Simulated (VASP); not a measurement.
# NbRu (Pm-3m) in VASP: notebook, part 2 of 2

VASP 6.6.1. Earlier steps stand in the parts before.

### 3 Single point, LDA

This run uses another cell than the first one, of 15.17 Å³/atom.

Input file INCAR:

```
ALGO = Normal
EDIFF = 1E-6
ENCUT = 500
GGA = CA
GGA_COMPAT = False
ISIF = 2
ISMEAR = 0
LASPH = True
LCHARG = False
LREAL = False
LWAVE = False
NBANDS = 20
NELM = 120
PREC = Accurate
SIGMA = 0.05
```

Input file KPOINTS:

```
k-points
0
Gamma
  13 13 13
```

Input file POSCAR:

```
NbRu
1.0
    3.1190021702      0.0000000000      0.0000000000
    0.0000000000      3.1190021702      0.0000000000
    0.0000000000      0.0000000000      3.1190021702
Ru Nb
1 1
Direct
    0.5000000000      0.5000000000      0.5000000000
    0.0000000000      0.0000000000      0.0000000000
```

Potentials or basis: VASP PAW LDA potentials, release 64 (Ru_pv, Nb_sv).

Command:

```sh
$ cat potpaw_LDA.64/Ru_pv/POTCAR potpaw_LDA.64/Nb_sv/POTCAR > POTCAR
$ mpirun -np 1 vasp_std > vasp.out
```

OUTCAR:

```text
EDIFF = 1E-6
   ENCUT = 500
   GGA = CA
   ISIF = 2
   ISMEAR = 0
   LASPH = True
   LREAL = False
   NELM = 120
   PREC = Accurate

 ion  position               nearest neighbor table
   1  0.500  0.500  0.500-   2 2.70   2 2.70   2 2.70   2 2.70   2 2.70   2 2.70   2 2.70   2 2.70

   2  0.000  0.000  0.000-   1 2.70   1 2.70   1 2.70   1 2.70   1 2.70   1 2.70   1 2.70   1 2.70

  LATTYP: Found a simple cubic cell.
 ALAT       =     3.1190021702

  Lattice vectors:

 A1 = (   3.1190021702,   0.0000000000,   0.0000000000)
 A2 = (   0.0000000000,   3.1190021702,   0.0000000000)
 A3 = (   0.0000000000,   0.0000000000,   3.1190021702)

Analysis of symmetry for initial positions (statically):
=====================================================================
 Subroutine PRICEL returns:
 Original cell was already a primitive cell.

 Routine SETGRP: Setting up the symmetry group for a
 simple cubic supercell.

 Subroutine GETGRP returns: Found 48 space group operations
 (whereof 48 operations were pure point group operations)
 out of a pool of 48 trial point group operations.

The static configuration has the point symmetry O_h .

Analysis of symmetry for dynamics (positions and initial velocities):
[... 157 lines left out ...]

  energy without entropy =      -22.22495347  energy(sigma->0) =      -22.22694332

 E-fermi :  13.1860     XC(G=0): -13.6755

 val. band max:       13.1834826236   @ k =   0.3846   0.0769   0.0000
 cond. band min:      13.1919170009   @ k =   0.4615   0.4615   0.3846
 fundamental gap:      0.0084343773
 Fermi energy:        13.1859511059

 k-point     1 :       0.0000    0.0000    0.0000
  band No.  band energies     occupation
      1     -42.0529      2.00000
      2     -29.8020      2.00000
      3     -29.8020      2.00000
      4     -29.8020      2.00000
      5     -18.0662      2.00000
      6     -18.0662      2.00000
[... 541 lines left out ...]
     19      18.4507      0.00000
     20      24.1660      0.00000

 [... further k-points ...]

------------------------ aborting loop because EDIFF is reached ----------------------------------------

  FORCE on cell =-STRESS in cart. coord.  units (eV):
  Direction    XX          YY          ZZ          XY          YZ          ZX
  --------------------------------------------------------------------------------------
  -------------------------------------------------------------------------------------
  Total        0.0618691      0.0618691      0.0618691      0.0000000      0.0000000      0.0000000
  in kB        3.2669116      3.2669116      3.2669116      0.0000000      0.0000000      0.0000000
  external PRESSURE =       3.2669116 kB  Pullay stress =       0.0000000 kB

 VOLUME and BASIS-vectors are now :
 -----------------------------------------------------------------------------
  energy-cutoff  :      500.00
  volume of cell :       30.34
      direct lattice vectors                 reciprocal lattice vectors
     3.119002170  0.000000000  0.000000000     0.320615359  0.000000000  0.000000000
     0.000000000  3.119002170  0.000000000     0.000000000  0.320615359  0.000000000
     0.000000000  0.000000000  3.119002170     0.000000000  0.000000000  0.320615359

 POSITION                                       TOTAL-FORCE (eV/Angst)
 -----------------------------------------------------------------------------------
      1.55950      1.55950      1.55950         0.000000      0.000000      0.000000
      0.00000      0.00000      0.00000         0.000000      0.000000      0.000000
 -----------------------------------------------------------------------------------
    total drift:                                0.000000      0.000000     -0.000000

  FREE ENERGIE OF THE ION-ELECTRON SYSTEM (eV)
  ---------------------------------------------------
  free  energy   TOTEN  =       -22.2289331716 eV

  energy  without entropy=      -22.2249534698  energy(sigma->0) =      -22.22694332
```

stdout:

```text
POSCAR found type information on POSCAR RuNb
 POSCAR found :  2 types and       2 ions
 scaLAPACK will be used
 LDA part: xc-table for (Slater(with rela. corr.)+CA(PZ))
 , standard interpolation
 POSCAR, INCAR and KPOINTS ok, starting setup
 FFT: planning ... GRIDC
 FFT: planning ... GRID_SOFT
 FFT: planning ... GRID
 WAVECAR not read
 entering main loop
```

Run time: 36 s. Hardware: 1 thread of AMD EPYC (Zen 3), shared host; peak memory 0.13 GiB.

Results:

* Free energy: -22.2289 eV
* Pressure: 0.3 GPa
* Band gap on the k mesh: zero (an odd number of electrons rules out a gap without spin polarisation)

### 4 Single point, LDA

This run uses another cell than the first one, of 16.14 Å³/atom.

Input file INCAR:

```
  PREC = Accurate
  ENCUT = 500
  EDIFF = 1E-6
  ISMEAR = 0
  SIGMA = 0.05
  LREAL = False
  LASPH = True
  NELM = 120
  ALGO = Normal
  ISIF = 2
  LWAVE = False
  LCHARG = True
  LELF = True
  LVHAR = True
  NBANDS = 20
  GGA_COMPAT = False
```

Input file KPOINTS:

```
Automatic mesh
0
Gamma
  13 13 13
```

Input file POSCAR:

```
NbRu
1.0
    3.1840000000      0.0000000000      0.0000000000
    0.0000000000      3.1840000000      0.0000000000
    0.0000000000      0.0000000000      3.1840000000
Ru Nb
1 1
Direct
    0.5000000000      0.5000000000      0.5000000000
    0.0000000000      0.0000000000      0.0000000000
```

Command:

```sh
$ cat potpaw_LDA.64/Ru_pv/POTCAR potpaw_LDA.64/Nb_sv/POTCAR > POTCAR
$ mpirun -np 1 vasp_std > vasp.out
```

It took 20 s on 1 thread of Intel Xeon 8481C, shared host; peak memory 0.17 GiB.

It converged, with:

| Quantity | Value |
| --- | --- |
| Free energy | -22.1426 eV |
| Pressure | -14.2 GPa |
| Band gap on the k mesh | zero (an odd number of electrons rules out a gap without spin polarisation) |

Levels at points of the mesh, in eV from the Fermi level:
```
           k point  band 11  band 12  band 13  band 14  band 15  band 16
(0.00, 0.00, 0.00)    -2.26    -2.26    -2.26     0.81     0.81     3.37
```

Caveat: the cell stands under tension.

### 5 Single point, LDA

This run uses another cell than the first one, of 15.66 Å³/atom.

Input file INCAR:

```
ALGO = Normal
EDIFF = 1E-6
ENCUT = 500
GGA = CA
GGA_COMPAT = False
ISIF = 2
ISMEAR = 0
LASPH = True
LCHARG = False
LREAL = False
LWAVE = False
NBANDS = 20
NELM = 120
PREC = Accurate
SIGMA = 0.05
```

Input file KPOINTS:

```
k-points
0
Gamma
  13 13 13
```

Input file POSCAR:

```
NbRu
1.0
    3.1518361848      0.0000000000      0.0000000000
    0.0000000000      3.1518361848      0.0000000000
    0.0000000000      0.0000000000      3.1518361848
Ru Nb
1 1
Direct
    0.5000000000      0.5000000000      0.5000000000
    0.0000000000      0.0000000000      0.0000000000
```

Command:

```sh
$ cat potpaw_LDA.64/Ru_pv/POTCAR potpaw_LDA.64/Nb_sv/POTCAR > POTCAR
$ mpirun -np 1 vasp_std > vasp.out
```

Run time: 35 s. Hardware: 1 thread of Intel Xeon 8481C, shared host; peak memory 0.16 GiB.

Results (log left out):

- Free energy: -22.2079 eV
- Pressure: -7.5 GPa
- Band gap on the k mesh: zero (an odd number of electrons rules out a gap without spin polarisation)

Levels at points of the mesh, in eV from the Fermi level:
```csv
k point,band 10,band 11,band 12,band 13,band 14,band 15,band 16,band 17
"(0.00, 0.00, 0.00)",-5.89,-2.36,-2.36,-2.36,0.83,0.83,3.51,3.51
```

Caveat: the cell stands under tension.

### 6 The runs side by side

| cell | gap on the mesh (eV) | pressure (GPa) |
| --- | --- | --- |
| a = 3.246 Å, 2 atoms | none | -24.8 |
| a = 3.119 Å, 2 atoms | none | 0.3 |
| a = 3.184 Å, 2 atoms | none | -14.2 |
| a = 3.152 Å, 2 atoms | none | -7.5 |

Alike in all rows: task single point; level LDA; potentials or basis VASP PAW LDA potentials, release 64 (Ru_pv, Nb_sv); no spin polarisation; k mesh 13 × 13 × 13; cutoff (eV) 500; smearing gaussian 0.05 eV.

Caveats: the cell stands under tension (at least some runs).

Absolute energies hang on the potentials; compare differences alone.

The gap in the log of VASP goes by the Fermi energy; the results here count the filled bands.